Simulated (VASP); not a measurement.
# LiNbO3 (R-3c) in VASP: notebook, part 2 of 2

VASP 6.6.1. Earlier steps stand in the parts before.

## (4) Single point, PBE

This run uses another cell than the first one, of 8.93 Å³/atom.

Contents of INCAR:

```
  PREC = Accurate
  ENCUT = 520
  EDIFF = 1E-7
  ISMEAR = 0
  SIGMA = 0.05
  LREAL = False
  LASPH = True
  NELM = 100
  ALGO = Normal
  ISIF = 2
  LWAVE = False
  LCHARG = False
  GGA = PE
  NBANDS = 45
```

Contents of KPOINTS:

```
Automatic mesh
0
Gamma
  6 6 6
```

Contents of POSCAR:

```
LiNbO3
1.0
    2.4287000000      1.4022105988      4.3685666666
   -2.4287000000      1.4022105988      4.3685666666
    0.0000000000     -2.8044211975      4.3685666667
Li Nb O
2 2 6
Direct
    0.2500000000      0.2500000000      0.2500000000
    0.7500000000      0.7500000000      0.7500000000
    0.0000000000      0.0000000000      0.0000000000
    0.5000000000      0.5000000000      0.5000000000
    0.1303353734      0.3696646266      0.7500000000
    0.7500000000      0.1303353734      0.3696646266
    0.3696646266      0.7500000000      0.1303353734
    0.8696646266      0.6303353734      0.2500000000
    0.2500000000      0.8696646266      0.6303353734
    0.6303353734      0.2500000000      0.8696646266
```

Potentials or basis: VASP PAW PBE potentials, release 64 (Li_sv, Nb_sv, O).

Command:

```
$ cat potpaw_PBE.64/Li_sv/POTCAR potpaw_PBE.64/Nb_sv/POTCAR potpaw_PBE.64/O/POTCAR > POTCAR
$ mpirun -np 1 vasp_std > vasp.out
```

OUTCAR:

```text
PREC = Accurate
   ENCUT = 520
   EDIFF = 1E-7
   ISMEAR = 0
   LREAL = False
   LASPH = True
   NELM = 100
   ISIF = 2
   GGA = PE

 ion  position               nearest neighbor table
   1  0.250  0.250  0.250-   9 1.85  10 1.85   8 1.85
   2  0.750  0.750  0.750-   6 1.85   7 1.85   5 1.85
   3  0.000  0.000  0.000-   5 1.87   8 1.87   7 1.87  10 1.87   9 1.87   6 1.87
   4  0.500  0.500  0.500-   5 1.87   8 1.87   6 1.87   9 1.87   7 1.87  10 1.87
   5  0.130  0.370  0.750-   2 1.85   3 1.87   4 1.87
   6  0.750  0.130  0.370-   2 1.85   4 1.87   3 1.87
   7  0.370  0.750  0.130-   2 1.85   3 1.87   4 1.87
   8  0.870  0.630  0.250-   1 1.85   3 1.87   4 1.87
   9  0.250  0.870  0.630-   1 1.85   4 1.87   3 1.87
  10  0.630  0.250  0.870-   1 1.85   3 1.87   4 1.87

  LATTYP: Found a trigonal (rhomboedric) cell.
 ALAT       =     5.1912573596
 COS(alpha) =     0.5622434816

  Lattice vectors:

 A1 = (   2.4287000000,   1.4022105988,   4.3685666666)
 A2 = (  -2.4287000000,   1.4022105988,   4.3685666666)
 A3 = (   0.0000000000,  -2.8044211975,   4.3685666667)
[... 203 lines left out ...]
      1     -48.1612      2.00000
      2     -48.1208      2.00000
      3     -37.1732      2.00000
      4     -37.1684      2.00000
      5     -24.8513      2.00000
      6     -24.8266      2.00000
[... 1141 lines left out ...]
     44      16.4896      0.00000
     45      17.1662      0.00000

 [... further k-points ...]

------------------------ aborting loop because EDIFF is reached ----------------------------------------

  FORCE on cell =-STRESS in cart. coord.  units (eV):
  Direction    XX          YY          ZZ          XY          YZ          ZX
  --------------------------------------------------------------------------------------
  -------------------------------------------------------------------------------------
  Total       35.4104388     35.4104388     31.4379392      0.0000000     -0.0000000      0.0000000
  in kB      635.5717050    635.5717050    564.2704606      0.0000000     -0.0000000      0.0000000
  external PRESSURE =     611.8046235 kB  Pullay stress =       0.0000000 kB

 VOLUME and BASIS-vectors are now :
 -----------------------------------------------------------------------------
  energy-cutoff  :      520.00
  volume of cell :       89.26
      direct lattice vectors                 reciprocal lattice vectors
     2.428700000  1.402210599  4.368566667     0.205871454  0.118859939  0.076302677
    -2.428700000  1.402210599  4.368566667    -0.205871454  0.118859939  0.076302677
     0.000000000 -2.804421197  4.368566667     0.000000000 -0.237719879  0.076302677

 POSITION                                       TOTAL-FORCE (eV/Angst)
 -----------------------------------------------------------------------------------
      0.00000      0.00000      3.27642        -0.000000      0.000000      0.000000
      0.00000      0.00000      9.82927        -0.000000      0.000000      0.000000
      0.00000      0.00000      0.00000        -0.000000      0.000000      0.000000
      0.00000      0.00000      6.55285        -0.000000      0.000000      0.000000
     -0.58126     -1.40221      5.46071        -1.941312      0.000000     -0.000000
      1.50498      0.19772      5.46071         0.970656     -1.681225      0.000000
     -0.92372      1.20449      5.46071         0.970656      1.681225     -0.000000
      0.58126      1.40221      7.64499         1.941312      0.000000     -0.000000
     -1.50498     -0.19772      7.64499        -0.970656      1.681225     -0.000000
      0.92372     -1.20449      7.64499        -0.970656     -1.681225      0.000000
 -----------------------------------------------------------------------------------
    total drift:                               -0.000000      0.000000     -0.000000

  FREE ENERGIE OF THE ION-ELECTRON SYSTEM (eV)
  ---------------------------------------------------
  free  energy   TOTEN  =       -76.5930245652 eV

  energy  without entropy=      -76.5930245652  energy(sigma->0) =      -76.59302457
```

OSZICAR:

```text
N       E                     dE             d eps       ncg     rms          rms(c)
DAV:   1     0.768685829838E+03    0.76869E+03   -0.37572E+04  2880   0.163E+03
DAV:   2    -0.267828370068E+02   -0.79547E+03   -0.76898E+03  3597   0.566E+02
DAV:   3    -0.875436991835E+02   -0.60761E+02   -0.60186E+02  4280   0.146E+02
DAV:   4    -0.934277968308E+02   -0.58841E+01   -0.58624E+01  5056   0.390E+01
DAV:   5    -0.936331456772E+02   -0.20535E+00   -0.20524E+00  4318   0.620E+00    0.315E+01
DAV:   6    -0.760929274746E+02    0.17540E+02   -0.69193E+01  4544   0.541E+01    0.954E+00
DAV:   7    -0.765285516752E+02   -0.43562E+00   -0.58866E+00  5008   0.119E+01    0.674E+00
DAV:   8    -0.765814066544E+02   -0.52855E-01   -0.48036E-01  3912   0.434E+00    0.144E+00
DAV:   9    -0.765911184604E+02   -0.97118E-02   -0.79272E-02  5097   0.159E+00    0.672E-01
DAV:  10    -0.765947662587E+02   -0.36478E-02   -0.23766E-02  3851   0.130E+00    0.477E-01
DAV:  11    -0.765929591363E+02    0.18071E-02   -0.55391E-03  3872   0.697E-01    0.824E-02
DAV:  12    -0.765930174640E+02   -0.58328E-04   -0.47135E-04  3851   0.122E-01    0.173E-02
DAV:  13    -0.765930256869E+02   -0.82229E-05   -0.42299E-05  4264   0.426E-02    0.843E-03
DAV:  14    -0.765930247853E+02    0.90162E-06   -0.37748E-06  4880   0.130E-02    0.377E-03
DAV:  15    -0.765930246435E+02    0.14175E-06   -0.28801E-07  3288   0.476E-03    0.461E-04
DAV:  16    -0.765930245652E+02    0.78348E-07   -0.42538E-08  1920   0.170E-03
   1 F= -.76593025E+02 E0= -.76593025E+02  d E =-.115612E-22
```

It took 4.1 min on 1 thread of Oxide Virtual Turin-like, shared host; peak memory 0.26 GiB.

Results:

- Free energy: -76.5930 eV
- Largest force: 1.941 eV/Å
- Band gap on the k mesh: 3.12 eV (least direct gap 3.17 eV)

Forces in eV/Å, atoms in the order of the input:
```
Li   0.000  0.000  0.000
Li   0.000  0.000  0.000
Nb   0.000  0.000  0.000
Nb   0.000  0.000  0.000
O   -1.941  0.000  0.000
O    0.971 -1.681  0.000
O    0.971  1.681  0.000
O    1.941  0.000  0.000
O   -0.971  1.681  0.000
O   -0.971 -1.681  0.000
```

Levels at points of the mesh, in eV from the valence-band top:
```
           k point  band 31  band 32  band 33  band 34  band 35  band 36  band 37  band 38
(0.00, 0.00, 0.00)    -0.34    -0.17    -0.17    -0.01     3.16     3.16     3.50     6.07
(0.50, 0.00, 0.00)    -0.41    -0.41    -0.32    -0.32     5.11     5.11     5.26     5.26
(0.50, 0.50, 0.00)    -0.51    -0.33    -0.31    -0.24     3.12     4.60     5.11     5.42
(0.50, 0.50, 0.50)    -0.38    -0.38    -0.38    -0.38     5.30     5.30     5.65     5.65
```

Caveat: the cutoff is under 1.25 times the usual one of these potentials, so pressure, stress and relaxed cells hold a basis-set (Pulay) error; forces of over 1 eV/Å act on the atoms, so gaps and moduli don't describe the material at rest.

## (5) Overview

| cell | cutoff (eV) | smearing | gap on the mesh (eV) | largest force (eV/Å) |
| --- | --- | --- | --- | --- |
| a = 5.349 Å, angles 60.0°, 10 atoms | 520 | gaussian 0.05 eV | 2.39 | 0.12 |
| a = 5.431 Å, angles 61.9°, 10 atoms | 750 | methfessel-paxton 0.05 eV | 1.88 | 0.79 |
| a = 5.191 Å, angles 55.8°, 10 atoms | 520 | gaussian 0.05 eV | 3.12 | 1.94 |

Alike in all rows: task single point; level PBE; potentials or basis VASP PAW PBE potentials, release 64 (Li_sv, Nb_sv, O); no spin polarisation; k mesh 6 × 6 × 6.

Caveats: the cutoff is under 1.25 times the usual one of these potentials, so pressure, stress and relaxed cells hold a basis-set (Pulay) error (at least some runs); the stress differs along the axes, from -22 to -3 GPa (at least some runs); forces of over 1 eV/Å act on the atoms, so gaps and moduli don't describe the material at rest (at least some runs).

Total energies depend on the potentials used, so only differences within one code and one set of settings carry meaning.
